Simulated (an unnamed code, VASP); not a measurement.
**One calculation of Zn3H, two programs**

The input INCAR:

```
PREC = Accurate ; ENCUT = 600
EDIFF = 1E-6 ; ISMEAR = 0
SIGMA = 0.1 ; LREAL = False
LASPH = True ; NELM = 100
ALGO = Normal ; ISIF = 3
LWAVE = False ; LCHARG = False
GGA = PE ; IBRION = 2
NSW = 100 ; EDIFFG = -0.01
```

KPOINTS

```
Automatic mesh
0
Gamma
  14 14 14
```

The input POSCAR:

```
Zn3H
1.0
    0.0000000000      2.9909868582      2.9909868582
    2.9909868582      0.0000000000      2.9909868582
    2.9909868582      2.9909868582      0.0000000000
Zn H
3 1
Direct
    0.5000000000      0.5000000000      0.5000000000
    0.2500000000      0.2500000000      0.2500000000
    0.7500000000      0.7500000000      0.7500000000
    0.0000000000      0.0000000000      0.0000000000
```

Input for the unnamed code:

```yaml
crystal:
  lattice:
    - [0.0, 2.9909868582, 2.9909868582]
    - [2.9909868582, 0.0, 2.9909868582]
    - [2.9909868582, 2.9909868582, 0.0]
  atoms:
    - { symbol: Zn, position: [0.5, 0.5, 0.5] }
    - { symbol: Zn, position: [0.25, 0.25, 0.25] }
    - { symbol: Zn, position: [0.75, 0.75, 0.75] }
    - { symbol: H, position: [0.0, 0.0, 0.0] }
basis:
  ecutwfc: 420
kpoints:
  mp_grid: { grid: [14, 14, 14] }
hamiltonian:
  xc: pbe
scf:
  occupations: { method: gaussian, width: 0.1 }
output:
  forces: true
  stress: true
  eigenvalues: true
  write_density: true
  write_potential: true
  elf: true
  volumetric_format: npy
relax:
  adjacent_minimum: "off"
  f_tol: 0.01
  max_steps: 80
  cell: { stress_tol: 0.05 }
```

Change from the starting cell: species swapped into the AlFe3 type (Fm-3m, No. 225).

Alike in both runs: task relaxation of cell and atoms; functional PBE; k mesh 14 × 14 × 14; occupations gaussian, width 0.1 eV; no spin polarisation.

```csv
,VASP,unnamed code
version,VASP 6.6.1,unnamed code
potentials or method,"VASP PAW PBE potentials, release 64 (Zn, H)","scalar-relativistic, plane waves, PAW"
plane-wave cutoff (eV),600,420
valence electrons in the cell,37,37
```

The unnamed code gave:

| Quantity | Value |
| --- | --- |
| gap on the k mesh at the Fermi level, each at its own relaxed structure (eV) | none |
| relaxed volume (Å³/atom) | 13.45 |
| relaxed length of the cell vector where the two differ most in proportion (Å) | 4.238 |

Which values does VASP return?

gap on the k mesh at the Fermi level, each at its own relaxed structure (eV): none; relaxed volume (Å³/atom): 13.51; relaxed length of the cell vector where the two differ most in proportion (Å): 4.243.

A gap of «none» marks a metal or a gap that the smearing closes.

Cost of the runs:

|  | unnamed code | VASP |
| --- | --- | --- |
| wall time | 28 s | not given |
| run on | 1 thread | 1 core |
| processor | Intel Xeon Platinum 8375C (Ice Lake) | Intel Xeon 8259CL |
| launch command | `dft run input.yaml --threads 1 --pin off --max-ram 2048MiB --backend cpu --events-out ev --progress --plain --runs-dir out` | `mpirun -np 1 vasp_std > vasp.out` |

Each run was timed once on a shared host, so it is rough. The unnamed code's time covers its whole relaxation, of 4 steps. The unnamed code was a development build. These times show the scale of the cost.
